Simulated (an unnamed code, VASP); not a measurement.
**Two plane-wave programs on Sb**

```xyz
4
Lattice="3.3287 0.0000 0.0000 -1.6644 2.8828 0.0000 0.0000 0.0000 11.2932" Properties=species:S:1:pos:R:3 pbc="T T T"
Sb    0.0000    0.0000    0.0000
Sb    0.0000    0.0000    5.6466
Sb    0.0000    1.9218    8.4699
Sb    1.6644    0.9609    2.8233
```

Alike in both runs: functional r2SCAN; k mesh 6 × 6 × 2; occupations gaussian, width 0.1 eV; no spin polarisation.

The unnamed code relaxed the structure, and its values are those at the end. VASP's run is a single point on that final structure, the one shown.

|  | VASP | unnamed code |
| --- | --- | --- |
| version | VASP 6.6.1 | unnamed code |
| potentials or method | VASP PAW PBE potentials, release 64 (Sb) | scalar-relativistic, plane waves, PAW |
| plane-wave cutoff (eV) | 520 | 500 |
| valence electrons in the cell | 20 | 60 |

```tsv
	VASP	unnamed code	unnamed code less VASP
gap on the k mesh at the Fermi level (eV)	none	none	-
pressure (GPa)	-0.1	0.0	+0.11
```

VASP's potentials were made for PBE, not for r2SCAN. A gap of «none» marks a metal or a gap that the smearing closes. VASP's potentials hold 20 valence electrons a cell and the unnamed code's 60, so a difference there can come from the potentials and not from the codes.

The k mesh is coarse, so the values compare programs but aren't converged. Spin-orbit coupling is off throughout.
